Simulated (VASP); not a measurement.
Sr2Ti3O8: relaxation of the atoms with PBE

Sr2Ti3O8, a slab with vacuum:

```xyz
13
Lattice="3.9365 0.0000 0.0000 0.0000 3.9365 0.0000 0.0000 0.0000 21.8730" Properties=species:S:1:pos:R:3 pbc="T T T"
Ti    1.9683    1.9683    7.0000
Ti    1.9683    1.9683   10.9365
Ti    1.9683    1.9683   14.8730
O     0.0000    1.9683    7.0000
O     1.9683    0.0000    7.0000
O     1.9683    1.9683    8.9683
O     0.0000    1.9683   10.9365
O     1.9683    0.0000   10.9365
O     1.9683    1.9683   12.9048
O     0.0000    1.9683   14.8730
O     1.9683    0.0000   14.8730
Sr    0.0000    0.0000    8.9683
Sr    0.0000    0.0000   12.9048
```

```yaml
Program: VASP 6.6.1
Task: relaxation of the atoms
Functional: PBE
Potentials_or_basis: VASP PAW PBE potentials, release 64 (Ti_sv, O, Sr_sv)
Cutoff: 520 eV
k_mesh: 8 × 8 × 1
Occupations: gaussian, width 0.03 eV
Spin: no spin polarisation
Dipole_correction: yes
Further_INCAR_settings: ALGO = Normal; EDIFF = 1e-07; IBRION = 2; EDIFFG = -0.01; NSW = 80
```

```
Energy gained by relaxing    : 24.1 meV/atom
Ionic steps                  : 14
Largest force after relaxing : 0.009 eV/Å
Band gap on the k mesh       : 1.12 eV (least direct gap 1.84 eV)
```

Forces on the atoms (eV/Å):
```
Ti   0.000  0.000  0.009
Ti   0.000  0.000  0.000
Ti   0.000  0.000 -0.009
O    0.000  0.000  0.002
O    0.000  0.000  0.002
O    0.000  0.000 -0.002
O    0.000  0.000  0.000
O    0.000  0.000  0.000
O    0.000  0.000  0.002
O    0.000  0.000 -0.002
O    0.000  0.000 -0.002
Sr   0.000  0.000  0.001
Sr   0.000  0.000 -0.001
```

Step by step:
| step | energy change (eV) | largest force (eV/Å) | pressure (GPa) |
| --- | --- | --- | --- |
| 1 | 0.0000 | 2.0236 | -2.89 |
| 2 | -0.1768 | 1.4271 | -1.85 |
| 3 | -0.2049 | 0.8744 | -2.17 |
| 4 | -0.2823 | 0.3778 | -1.93 |
| 5 | -0.2869 | 0.3544 | -1.84 |
| 6 | -0.3072 | 0.1200 | -1.70 |
| 7 | -0.3123 | 0.1144 | -1.57 |
| 8 | -0.3115 | 0.1703 | -1.64 |
| 9 | -0.3128 | 0.0198 | -1.59 |
| 10 | -0.3128 | 0.0113 | -1.60 |
| 11 | -0.3128 | 0.0121 | -1.60 |
| 12 | -0.3128 | 0.0116 | -1.60 |
| 13 | -0.3128 | 0.0154 | -1.60 |
| 14 | -0.3128 | 0.0087 | -1.60 |

Final structure:
```cif
data_structure
_symmetry_space_group_name_H-M 'P 1'
_symmetry_Int_Tables_number 1
_cell_length_a 3.9365
_cell_length_b 3.9365
_cell_length_c 21.8730
_cell_angle_alpha 90.000
_cell_angle_beta 90.000
_cell_angle_gamma 90.000
_cell_volume 338.95
loop_
_atom_site_label
_atom_site_type_symbol
_atom_site_fract_x
_atom_site_fract_y
_atom_site_fract_z
_atom_site_occupancy
Ti1 Ti 0.50000 0.50000 0.32473 1
Ti2 Ti 0.50000 0.50000 0.50000 1
Ti3 Ti 0.50000 0.50000 0.67527 1
O1 O 0.00000 0.50000 0.32060 1
O2 O 0.50000 0.00000 0.32060 1
O3 O 0.50000 0.50000 0.40951 1
O4 O 0.00000 0.50000 0.50000 1
O5 O 0.50000 0.00000 0.50000 1
O6 O 0.50000 0.50000 0.59049 1
O7 O 0.00000 0.50000 0.67940 1
O8 O 0.50000 0.00000 0.67940 1
Sr1 Sr 0.00000 0.00000 0.40423 1
Sr2 Sr 0.00000 0.00000 0.59577 1
```

Levels at points of the mesh, in eV from the valence-band top:
| k point | band 49 | band 50 | band 51 | band 52 | band 53 | band 54 | band 55 | band 56 |
| --- | --- | --- | --- | --- | --- | --- | --- | --- |
| (0.00, 0.00, 0.00) | -0.74 | -0.74 | -0.72 | -0.72 | 1.12 | 1.13 | 1.13 | 1.50 |
| (0.50, 0.00, 0.00) | -1.79 | -1.70 | -1.40 | -1.08 | 1.23 | 2.11 | 2.67 | 2.87 |
| (0.50, 0.50, 0.00) | -1.04 | -0.57 | 0.00 | 0.00 | 2.90 | 2.90 | 3.31 | 3.31 |

Wall time 25 min on 1 × NVIDIA H100 80GB with 1 thread of AMD EPYC 7R13 Processor (Zen 3) (shared host), peak memory 1.5 GiB.
